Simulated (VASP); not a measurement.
# N in VASP: single point with LDA

Aim: the single point of N with LDA.

Program: VASP 6.6.1. These are calculated values, not measurements. Logs are shortened: lines on timing, memory, paths and dates and some standing lists are left out, and cuts for length are marked.

## (1) The cell of the first run

The cell holds a single atom in a box, 1 atom: a = 14.000 Å, b = 14.400 Å, c = 14.800 Å, α = 90.00°, β = 90.00°, γ = 90.00°.

## (2) Single point, LDA, collinear spin, ferromagnetic start

Contents of INCAR:

```
SYSTEM = N
PREC = Accurate ; ENCUT = 520
EDIFF = 1E-6 ; ISMEAR = -1
SIGMA = 0.01 ; LREAL = .False.
LASPH = .True. ; NELM = 200
ALGO = Normal ; ISIF = 2
LWAVE = .False. ; LCHARG = .True.
ISPIN = 2 ; MAGMOM = 3
LORBIT = 11 ; LELF = .True.
LVHAR = .True. ; ISYM = 0
NBANDS = 12 ; GGA_COMPAT = .False.
```

Contents of KPOINTS:

```
regular mesh
0
Gamma
  1 1 1
  0 0 0
```

Contents of POSCAR:

```
N
1.0
   14.0000000000      0.0000000000      0.0000000000
    0.0000000000     14.4000000000      0.0000000000
    0.0000000000      0.0000000000     14.8000000000
N
1
Direct
    0.5000000000      0.5000000000      0.5000000000
```

Potentials or basis: VASP PAW LDA potentials, release 64 (N).

The run is started by

```
cat potpaw_LDA.64/N/POTCAR > POTCAR
mpirun -np 1 vasp_gam > vasp.out
```

OUTCAR:

```text
SYSTEM = N
   PREC = Accurate
   ENCUT = 520
   EDIFF = 1E-6
   ISMEAR = -1
   LREAL = .False.
   LASPH = .True.
   NELM = 200
   ISIF = 2
   ISPIN = 2
   LORBIT = 11
   ISYM = 0

 ion  position               nearest neighbor table
   1  0.500  0.500  0.500-

IMPORTANT INFORMATION: All symmetrisations will be switched off!
NOSYMM: (Re-)initialisation of all symmetry stuff for point group C_1.

----------------------------------------------------------------------------------------

                                     Primitive cell

  volume of cell :    2983.6800

  direct lattice vectors                    reciprocal lattice vectors
    14.000000000  0.000000000  0.000000000     0.071428571  0.000000000  0.000000000
     0.000000000 14.400000000  0.000000000     0.000000000  0.069444444  0.000000000
     0.000000000  0.000000000 14.800000000     0.000000000  0.000000000  0.067567568

  length of vectors
    14.000000000 14.400000000 14.800000000     0.071428571  0.069444444  0.067567568

  position of ions in fractional coordinates (direct lattice)
     0.500000000  0.500000000  0.500000000

  ion indices of the primitive-cell ions
   primitive index   ion index
                 1           1

----------------------------------------------------------------------------------------

 KPOINTS: regular mesh

Automatic generation of k-mesh.
 Grid dimensions read from file:
 generate k-points for:    1    1    1

 Generating k-lattice:

  Cartesian coordinates                     Fractional coordinates (reciprocal lattice)
     0.071428571  0.000000000  0.000000000     1.000000000  0.000000000  0.000000000
     0.000000000  0.069444444  0.000000000     0.000000000  1.000000000  0.000000000
     0.000000000  0.000000000  0.067567568     0.000000000  0.000000000  1.000000000

  Length of vectors
     0.071428571  0.069444444  0.067567568

  Shift w.r.t. Gamma in fractional coordinates (k-lattice)
     0.000000000  0.000000000  0.000000000

 Subroutine IBZKPT returns following result:
 ===========================================

 Found      1 irreducible k-points:

 Following reciprocal coordinates:
            Coordinates               Weight
  0.000000  0.000000  0.000000      1.000000
   k-points           NKPTS =      1   k-points in BZ     NKDIM =      1   number of bands    NBANDS=     12
   number of dos      NEDOS =    301   number of ions     NIONS =      1
   total plane-waves  NPLWV = ******
   dimension x,y,z NGX =   108 NGY =  108 NGZ =  112
   dimension x,y,z NGXF=   216 NGYF=  216 NGZF=  224
   ions per type =               1
   NGX,Y,Z   is equivalent  to a cutoff of  12.82, 12.47, 12.58 a.u.
   NGXF,Y,Z  is equivalent  to a cutoff of  25.65, 24.94, 25.16 a.u.
 SYSTEM =  N
   PREC   = accura    normal or accurate (medium, high low for compatibility)
   ISTART =      0    job   : 0-new  1-cont  2-samecut
   ICHARG =      2    charge: 1-file 2-atom 10-const
   ISPIN  =      2    spin polarized calculation?
   LNONCOLLINEAR =      F non collinear calculations
   LSORBIT =      F    spin-orbit coupling
   LASPH  =      T    aspherical Exc in radial PAW
   ENCUT  =  520.0 eV  38.22 Ry    6.18 a.u.  26.03 26.77 27.52*2*pi/ulx,y,z
   NELM   =    200;   NELMIN=  2; NELMDL= -5     # of ELM steps
   EDIFF  = 0.1E-05   stopping-criterion for ELM
   LREAL  =      F    real-space projection
   EDIFFG = 0.1E-04   stopping-criterion for IOM
   NSW    =      0    number of steps for IOM
   IBRION =     -1    ionic relax: 0-MD 1-quasi-New 2-CG
   NFREE  =      0    steps in history (QN), initial steepest desc. (CG)
   ISIF   =      2    stress and relaxation
   ISYM   =      0    0-nonsym 1-usesym 2-fastsym
   POTIM  = 0.5000    time-step for ionic-motion
   TEBEG  =    0.0;   TEEND  =   0.0 temperature during run
   PSTRESS=    0.0 pullay stress
   NELECT =       5.0000    total number of electrons
   NUPDOWN=      -1.0000    fix difference up-down
   EMIN   =  10.00;   EMAX   =-10.00  energy-range for DOS
   EFERMI =   0.00;   METHOD = LEGACY
   ISMEAR =    -1;   SIGMA  =   0.01  broadening in eV -4-tet -1-fermi 0-gaus
   EFERMI_NEDOS =   21; number of points for ismear=-14 and -15
   IALGO  =     38    algorithm
   IMIX   =      4    mixing-type and parameters
     AMIX     =   0.40;   BMIX     =  1.00
     AMIX_MAG =   1.60;   BMIX_MAG =  1.00
  volume/ion in A,a.u.               =    2983.68     20134.87
  Fermi-wavevector in a.u.,A,eV,Ry     =   0.194453  0.367462  0.514462  0.037812
  Thomas-Fermi vector in A             =   0.940288
   LORBIT       =     11    0 simple, 1 ext, 2 COOP (PROOUT), +10 PAW based schemes
   GGA     = CA    functional components
   LHFCALC =     F    Hartree Fock is set to
   AEXX    =    0.0000 exact exchange contribution
   IVDW    =     0    specifies the selected vdW correction
   LEPSILON=     F    determine dielectric tensor
   LRPA    =     F    only Hartree local field effects (RPA)
 spin polarized calculation
  energy-cutoff  :      520.00
  volume of cell :     2983.68
 maximum number of plane-waves:     40220
 NGX is ok and might be reduce to   108

 number of electron       5.0000001 magnetization       3.0000002

 Free energy of the ion-electron system (eV)
  ---------------------------------------------------
  ext. energy  EPLUGINS =         0.00000000
  ---------------------------------------------------
  free energy    TOTEN  =        -2.88692357 eV

  energy without entropy =       -2.88692357  energy(sigma->0) =       -2.88692357

 E-fermi :  -8.0438     XC(G=0):  -0.1697

 val. band max:       -8.3136545823   @ k =   0.0000   0.0000   0.0000
 cond. band min:      -4.4357808980   @ k =   0.0000   0.0000   0.0000
 fundamental gap:      3.8778736843
 Fermi energy:        -8.0438040228

 spin component 1

 k-point     1 :       0.0000    0.0000    0.0000
  band No.  band energies     occupation
      1     -19.5426      1.00000
      2      -8.3137      1.00000
      3      -8.3137      1.00000
      4      -8.3137      1.00000
      5      -0.2001      0.00000
      6       0.3616      0.00000
      7       0.5899      0.00000
      8       0.6229      0.00000
      9       0.6590      0.00000
     10       0.6811      0.00000
     11       0.7301      0.00000
     12       1.2169      0.00000
 Fermi energy:        -8.0438040228

 spin component 2

 k-point     1 :       0.0000    0.0000    0.0000
  band No.  band energies     occupation
      1     -15.3644      1.00000
      2      -4.4358      0.00000
      3      -4.4358      0.00000
      4      -4.4358      0.00000
      5      -0.1035      0.00000
      6       0.4954      0.00000
      7       0.6345      0.00000
      8       0.6703      0.00000
      9       0.6843      0.00000
     10       0.7094      0.00000
     11       0.7335      0.00000
     12       1.3051      0.00000

------------------------ aborting loop because EDIFF is reached ----------------------------------------

  FORCE on cell =-STRESS in cart. coord.  units (eV):
  Direction    XX          YY          ZZ          XY          YZ          ZX
  --------------------------------------------------------------------------------------
  -------------------------------------------------------------------------------------
  Total       -0.0166797     -0.0163529     -0.0163661      0.0000000     -0.0000001      0.0000000
  in kB       -0.0089566     -0.0087812     -0.0087882      0.0000000     -0.0000000      0.0000000
  external PRESSURE =      -0.0088420 kB  Pullay stress =       0.0000000 kB

 VOLUME and BASIS-vectors are now :
 -----------------------------------------------------------------------------
  energy-cutoff  :      520.00
  volume of cell :     2983.68
      direct lattice vectors                 reciprocal lattice vectors
    14.000000000  0.000000000  0.000000000     0.071428571  0.000000000  0.000000000
     0.000000000 14.400000000  0.000000000     0.000000000  0.069444444  0.000000000
     0.000000000  0.000000000 14.800000000     0.000000000  0.000000000  0.067567568

 POSITION                                       TOTAL-FORCE (eV/Angst)
 -----------------------------------------------------------------------------------
      7.00000      7.20000      7.40000         0.000000     -0.000000      0.000000
 -----------------------------------------------------------------------------------
    total drift:                                0.000000     -0.000000      0.000000

  FREE ENERGIE OF THE ION-ELECTRON SYSTEM (eV)
  ---------------------------------------------------
  free  energy   TOTEN  =        -2.8869235732 eV

  energy  without entropy=       -2.8869235732  energy(sigma->0) =       -2.88692357

 total charge

# of ion       s       p       d       tot
------------------------------------------
    1        1.353   1.891   0.000   3.244

 magnetization (x)

# of ion       s       p       d       tot
------------------------------------------
    1        0.035   1.891   0.000   1.926
```

Wall time 6.4 min (1 thread of Intel Xeon (Emerald Rapids), shared host); peak memory 1.5 GiB.

Results:

- Free energy: -2.8869 eV
- Pressure: 0.0 GPa
- Band gap on the k mesh: 3.88 eV
- Net moment: 3.00 μB per cell
- Site moments: N +1.93 μB
- Valence electrons inside the program's atomic spheres: N 3.24
